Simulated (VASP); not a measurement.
# Pd in VASP: single point with LDA

Aim: the single point of Pd with LDA.

Everything below comes from runs of VASP 6.6.1. Logs are shortened: lines on timing, memory, paths and dates and some standing lists are left out, and cuts for length are marked.

## 1. The cell of the first run

The cell holds a slab with vacuum, 8 atoms: a = 5.429 Å, b = 2.715 Å, c = 23.649 Å, α = 90.00°, β = 90.00°, γ = 120.00°.

## 2. Single point, LDA

File INCAR:

```
PREC = Accurate
ENCUT = 520
EDIFF = 1E-6
ISMEAR = 0
SIGMA = 0.1
LREAL = F
LASPH = T
NELM = 100
ALGO = Fast
ISIF = 2
LWAVE = F
LCHARG = F
LDIPOL = T
IDIPOL = 3
DIPOL = 0.5 0.5 0.500
NBANDS = 50
```

File KPOINTS:

```
Automatic mesh
0
Gamma
  6 12 1
```

File POSCAR:

```
Pd
1.0
    5.4290948871      0.0000000000      0.0000000000
   -1.3572737218      2.3508670459      0.0000000000
    0.0000000000      0.0000000000     23.6492561193
Pd
8
Direct
    0.3333333333      0.3333333333      0.3594193389
    0.8333333333      0.3333333333      0.3594193389
    0.6666666667      0.6666666667      0.4531397796
    0.1666666667      0.6666666667      0.4531397796
    0.0000011518      0.0000011518      0.5460798744
    0.5000011518      0.0000011518      0.5460798744
    0.3333363310      0.3333363310      0.6398280076
    0.8333363310      0.3333363310      0.6398280076
```

Potentials or basis: VASP PAW LDA potentials, release 64 (Pd).

The run is started by

```
> cat potpaw_LDA.64/Pd/POTCAR > POTCAR
> mpirun -np 1 vasp_std > vasp.out
```

OUTCAR:

```text
PREC = Accurate
   ENCUT = 520
   EDIFF = 1E-6
   ISMEAR = 0
   LREAL = F
   LASPH = T
   NELM = 100
   ISIF = 2

 ion  position               nearest neighbor table
   1  0.333  0.333  0.359-   4 2.71   4 2.71   3 2.71   2 2.71   2 2.71   2 2.71   2 2.71
   2  0.833  0.333  0.359-   3 2.71   3 2.71   4 2.71   1 2.71   1 2.71   1 2.71   1 2.71
   3  0.667  0.667  0.453-   6 2.70   6 2.70   5 2.70   2 2.71   2 2.71   1 2.71   4 2.71   4 2.71
                             4 2.71   4 2.71
   4  0.167  0.667  0.453-   5 2.70   5 2.70   6 2.70   1 2.71   1 2.71   2 2.71   3 2.71   3 2.71
                             3 2.71   3 2.71
   5  0.000  0.000  0.546-   4 2.70   4 2.70   3 2.70   6 2.71   6 2.71   6 2.71   6 2.71   8 2.72
                             8 2.72   7 2.72
   6  0.500  0.000  0.546-   3 2.70   3 2.70   4 2.70   5 2.71   5 2.71   5 2.71   5 2.71   7 2.72
                             7 2.72   8 2.72
   7  0.333  0.333  0.640-   8 2.71   8 2.71   8 2.71   8 2.71   6 2.72   6 2.72   5 2.72
   8  0.833  0.333  0.640-   7 2.71   7 2.71   7 2.71   7 2.71   5 2.72   5 2.72   6 2.72

  Warning from LATTYP: Monoclinic adjustment (A1->A3, A2->A1, A3->A2)!
  LATTYP: Found a simple orthorhombic cell.
 ALAT       =     2.7145474436
 B/A-ratio  =     1.7320508076
 C/A-ratio  =     8.7120437609

  Lattice vectors:

 A1 = (   1.3572737218,  -2.3508670459,   0.0000000000)
 A2 = (   4.0718211653,   2.3508670459,   0.0000000000)
 A3 = (   0.0000000000,   0.0000000000,  23.6492561193)

Analysis of symmetry for initial positions (statically):
=====================================================================
 Subroutine PRICEL returns following result:

  LATTYP: Found a hexagonal cell.
 ALAT       =     2.7145474435
 C/A-ratio  =     8.7120437609

  Lattice vectors:

 A1 = (   2.7145474435,   0.0000000000,   0.0000000000)
 A2 = (  -1.3572737218,   2.3508670459,   0.0000000000)
 A3 = (   0.0000000000,   0.0000000000,  23.6492561193)

   2 primitive cells build up your supercell.

 Routine SETGRP: Setting up the symmetry group for a
 simple orthorhombic supercell.

 Subroutine GETGRP returns: Found  2 space group operations
 (whereof  2 operations were pure point group operations)
 out of a pool of  8 trial point group operations.

The static configuration has the point symmetry C_1h.

Analysis of symmetry for dynamics (positions and initial velocities):
=====================================================================
 Subroutine PRICEL returns following result:

  LATTYP: Found a hexagonal cell.
 ALAT       =     2.7145474435
 C/A-ratio  =     8.7120437609

  Lattice vectors:

 A1 = (   2.7145474435,   0.0000000000,   0.0000000000)
 A2 = (  -1.3572737218,   2.3508670459,   0.0000000000)
 A3 = (   0.0000000000,   0.0000000000,  23.6492561193)

   2 primitive cells build up your supercell.

 Routine SETGRP: Setting up the symmetry group for a
 simple orthorhombic supercell.

 Subroutine GETGRP returns: Found  2 space group operations
 (whereof  2 operations were pure point group operations)
 out of a pool of  8 trial point group operations.

The dynamic configuration has the point symmetry C_1h.

 Subroutine INISYM returns: Found  2 space group operations
 (whereof  2 operations are pure point group operations),
 and found     2 'primitive' translations

----------------------------------------------------------------------------------------

                                     Primitive cell

  volume of cell :     150.9187

  direct lattice vectors                    reciprocal lattice vectors
     2.714547444  0.000000000  0.000000000     0.368385530  0.212687485  0.000000000
    -1.357273722  2.350867046  0.000000000     0.000000000  0.425374970  0.000000000
     0.000000000  0.000000000 23.649256119     0.000000000  0.000000000  0.042284628

  length of vectors
     2.714547444  2.714547444 23.649256119     0.425374970  0.425374970  0.042284628

  position of ions in fractional coordinates (direct lattice)
     0.666666667  0.333333333  0.359419339
     0.333333333  0.666666667  0.453139780
     0.000002304  0.000001152  0.546079874
     0.666672662  0.333336331  0.639828008

  ion indices of the primitive-cell ions
   primitive index   ion index
                 1           1
                 2           4
                 3           6
                 4           7

----------------------------------------------------------------------------------------

 KPOINTS: Automatic mesh

Automatic generation of k-mesh.
 Grid dimensions read from file:
 generate k-points for:    6   12    1

 Generating k-lattice:

  Cartesian coordinates                     Fractional coordinates (reciprocal lattice)
     0.030698794  0.017723957  0.000000000     0.166666667  0.000000000  0.000000000
     0.000000000  0.035447914  0.000000000     0.000000000  0.083333333  0.000000000
     0.000000000  0.000000000  0.042284628     0.000000000  0.000000000  1.000000000

  Length of vectors
     0.035447914  0.035447914  0.042284628

  Shift w.r.t. Gamma in fractional coordinates (k-lattice)
     0.000000000  0.000000000  0.000000000

 Subroutine IBZKPT returns following result:
 ===========================================

 Found     25 irreducible k-points:

 Following reciprocal coordinates:
            Coordinates               Weight
  0.000000  0.000000  0.000000      1.000000
  0.166667 -0.000000  0.000000      2.000000
  0.333333 -0.000000  0.000000      2.000000
  0.500000 -0.000000  0.000000      1.000000
  0.000000  0.083333  0.000000      4.000000
  0.166667  0.083333  0.000000      4.000000
[... 16 lines left out ...]
  0.166667  0.500000  0.000000      2.000000
  0.333333  0.500000  0.000000      2.000000
   k-points           NKPTS =     25   k-points in BZ     NKDIM =     25   number of bands    NBANDS=     50
   number of dos      NEDOS =    301   number of ions     NIONS =      8
   total plane-waves  NPLWV = 144000
   dimension x,y,z NGX =    40 NGY =   20 NGZ =  180
   dimension x,y,z NGXF=    80 NGYF=   40 NGZF=  360
   ions per type =               8
   NGX,Y,Z   is equivalent  to a cutoff of  12.25, 12.25, 12.65 a.u.
   NGXF,Y,Z  is equivalent  to a cutoff of  24.50, 24.50, 25.31 a.u.
 SYSTEM =  unknown system
   PREC   = accura    normal or accurate (medium, high low for compatibility)
   ISTART =      0    job   : 0-new  1-cont  2-samecut
   ICHARG =      2    charge: 1-file 2-atom 10-const
   ISPIN  =      1    spin polarized calculation?
   LNONCOLLINEAR =      F non collinear calculations
   LSORBIT =      F    spin-orbit coupling
   LASPH  =      T    aspherical Exc in radial PAW
   ENCUT  =  520.0 eV  38.22 Ry    6.18 a.u.  10.09  5.05 43.97*2*pi/ulx,y,z
   NELM   =    100;   NELMIN=  2; NELMDL= -5     # of ELM steps
   EDIFF  = 0.1E-05   stopping-criterion for ELM
   LREAL  =      F    real-space projection
   EDIFFG = 0.1E-04   stopping-criterion for IOM
   NSW    =      0    number of steps for IOM
   IBRION =     -1    ionic relax: 0-MD 1-quasi-New 2-CG
   NFREE  =      0    steps in history (QN), initial steepest desc. (CG)
   ISIF   =      2    stress and relaxation
   ISYM   =      2    0-nonsym 1-usesym 2-fastsym
   POTIM  = 0.5000    time-step for ionic-motion
   TEBEG  =    0.0;   TEEND  =   0.0 temperature during run
   PSTRESS=    0.0 pullay stress
   NELECT =      80.0000    total number of electrons
   NUPDOWN=      -1.0000    fix difference up-down
   EMIN   =  10.00;   EMAX   =-10.00  energy-range for DOS
   EFERMI =   0.00;   METHOD = LEGACY
   ISMEAR =     0;   SIGMA  =   0.10  broadening in eV -4-tet -1-fermi 0-gaus
   EFERMI_NEDOS =   21; number of points for ismear=-14 and -15
   IALGO  =     68    algorithm
   IMIX   =      4    mixing-type and parameters
     AMIX     =   0.40;   BMIX     =  1.00
     AMIX_MAG =   1.60;   BMIX_MAG =  1.00
  volume/ion in A,a.u.               =      37.73       254.61
  Fermi-wavevector in a.u.,A,eV,Ry     =   1.051592  1.987220 15.045937  1.105845
  Thomas-Fermi vector in A             =   2.186641
   LORBIT       =      0    0 simple, 1 ext, 2 COOP (PROOUT), +10 PAW based schemes
   GGA     = CA    functional components
   LHFCALC =     F    Hartree Fock is set to
   AEXX    =    0.0000 exact exchange contribution
   IVDW    =     0    specifies the selected vdW correction
   LEPSILON=     F    determine dielectric tensor
   LRPA    =     F    only Hartree local field effects (RPA)
 non-spin polarized calculation
 RMM-DIIS sequential band-by-band and
 Gauss-broadening in eV      SIGMA  =   0.10
  energy-cutoff  :      520.00
  volume of cell :      301.84
 maximum number of plane-waves:      8188
   NGX = 21   NGY = 11   NGZ = 87

 dipolmoment           0.000000      0.000000     -0.000013 electrons x Angstroem

 number of electron      79.9999999 magnetization

 dipolmoment           0.000000      0.000000      0.000016 electrons x Angstroem

 Free energy of the ion-electron system (eV)
  ---------------------------------------------------
  ext. energy  EPLUGINS =         0.00000000
  ---------------------------------------------------
  free energy    TOTEN  =       -49.03012879 eV

  energy without entropy =      -48.93747333  energy(sigma->0) =      -48.98380106

 E-fermi :   0.3064     XC(G=0):  -5.9313

 val. band max:        0.2996369033   @ k =   0.3333  -0.0000   0.0000
 cond. band min:       0.3080509166   @ k =   0.0000   0.1667   0.0000
 fundamental gap:      0.0084140133
 Fermi energy:         0.3063577841

 k-point     1 :       0.0000    0.0000    0.0000
  band No.  band energies     occupation
      1      -6.7454      2.00000
      2      -5.6139      2.00000
      3      -5.1875      2.00000
      4      -5.1228      2.00000
      5      -5.0348      2.00000
      6      -4.9092      2.00000
[... 42 lines left out ...]
     49       4.2099      0.00000
     50       5.8996      0.00000

 k-point     2 :       0.1667   -0.0000    0.0000
  band No.  band energies     occupation
      1      -6.5191      2.00000
      2      -5.3979      2.00000
      3      -5.0875      2.00000
      4      -4.9815      2.00000
      5      -4.9409      2.00000
      6      -4.7775      2.00000
[... 42 lines left out ...]
     49       5.3697      0.00000
     50       6.1049      0.00000

 k-point     3 :       0.3333   -0.0000    0.0000
  band No.  band energies     occupation
      1      -5.9081      2.00000
      2      -4.9274      2.00000
      3      -4.8707      2.00000
      4      -4.8123      2.00000
      5      -4.5148      2.00000
      6      -4.5023      2.00000
[... 42 lines left out ...]
     49       4.5625      0.00000
     50       6.8157      0.00000

 k-point     4 :       0.5000   -0.0000    0.0000
  band No.  band energies     occupation
      1      -5.2015      2.00000
      2      -5.2015      2.00000
      3      -4.5930      2.00000
      4      -4.5930      2.00000
      5      -4.3130      2.00000
      6      -4.3130      2.00000
[... 999 lines left out ...]
 k-point    23 :       0.1667    0.5000    0.0000
  band No.  band energies     occupation
      1      -5.0291      2.00000
      2      -5.0291      2.00000
      3      -4.8840      2.00000
      4      -4.8840      2.00000
      5      -4.7740      2.00000
      6      -4.7740      2.00000
[... 42 lines left out ...]
     49       7.9762      0.00000
     50       8.0651      0.00000

 k-point    24 :       0.3333    0.5000    0.0000
  band No.  band energies     occupation
      1      -4.6698      2.00000
      2      -4.6698      2.00000
      3      -4.5115      2.00000
      4      -4.5115      2.00000
      5      -4.4106      2.00000
      6      -4.4106      2.00000
[... 42 lines left out ...]
     49       8.4032      0.00000
     50       8.4042      0.00000

 [... further k-points ...]

------------------------ aborting loop because EDIFF is reached ----------------------------------------

 vacuum level on the upper side and lower side of the slab       (xc-potential included)        -0.104        -0.104

  FORCE on cell =-STRESS in cart. coord.  units (eV):
  Direction    XX          YY          ZZ          XY          YZ          ZX
  --------------------------------------------------------------------------------------
  -------------------------------------------------------------------------------------
  Total       -5.2243913     -5.2243640      0.1407045     -0.0000236     -0.0000174     -0.0000301
  in kB      -27.7314955    -27.7313507      0.7468709     -0.0001254     -0.0000921     -0.0001598
  external PRESSURE =     -18.2386584 kB  Pullay stress =       0.0000000 kB

 VOLUME and BASIS-vectors are now :
 -----------------------------------------------------------------------------
  energy-cutoff  :      520.00
  volume of cell :      301.84
      direct lattice vectors                 reciprocal lattice vectors
     5.429094887  0.000000000  0.000000000     0.184192765  0.106343743  0.000000000
    -1.357273722  2.350867046  0.000000000     0.000000000  0.425374970  0.000000000
     0.000000000  0.000000000 23.649256119     0.000000000  0.000000000  0.042284628

 POSITION                                       TOTAL-FORCE (eV/Angst)
 -----------------------------------------------------------------------------------
      1.35727      0.78362      8.50000        -0.000002     -0.000001     -0.006996
      4.07182      0.78362      8.50000        -0.000002     -0.000001     -0.006996
      2.71455      1.56724     10.71642         0.000006      0.000003     -0.028462
      0.00000      1.56724     10.71642         0.000006      0.000003     -0.028462
      0.00000      0.00000     12.91438         0.000001      0.000000      0.032402
      2.71455      0.00000     12.91438         0.000001      0.000000      0.032402
      1.35729      0.78363     15.13146        -0.000004     -0.000002      0.003056
      4.07183      0.78363     15.13146        -0.000004     -0.000002      0.003056
 -----------------------------------------------------------------------------------
    total drift:                               -0.000001     -0.000000     -0.000498

  FREE ENERGIE OF THE ION-ELECTRON SYSTEM (eV)
  ---------------------------------------------------
  free  energy   TOTEN  =       -49.0301287945 eV

  energy  without entropy=      -48.9374733300  energy(sigma->0) =      -48.98380106

 vacuum level on the upper side and lower side of the slab         5.906         5.907
```

Run time: 9.7 min. Hardware: 1 thread of Intel Xeon Platinum 8488C (Sapphire Rapids), shared host; peak memory 0.44 GiB.

Results:

* Free energy: -49.0301 eV
* Largest force: 0.032 eV/Å
* Band gap on the k mesh: zero (bands 40 and 41 overlap by 0.84 eV)

Forces in eV/Å, atoms in the order of the input:
```
Pd   0.000  0.000 -0.007
Pd   0.000  0.000 -0.007
Pd   0.000  0.000 -0.028
Pd   0.000  0.000 -0.028
Pd   0.000  0.000  0.032
Pd   0.000  0.000  0.032
Pd   0.000  0.000  0.003
Pd   0.000  0.000  0.003
```
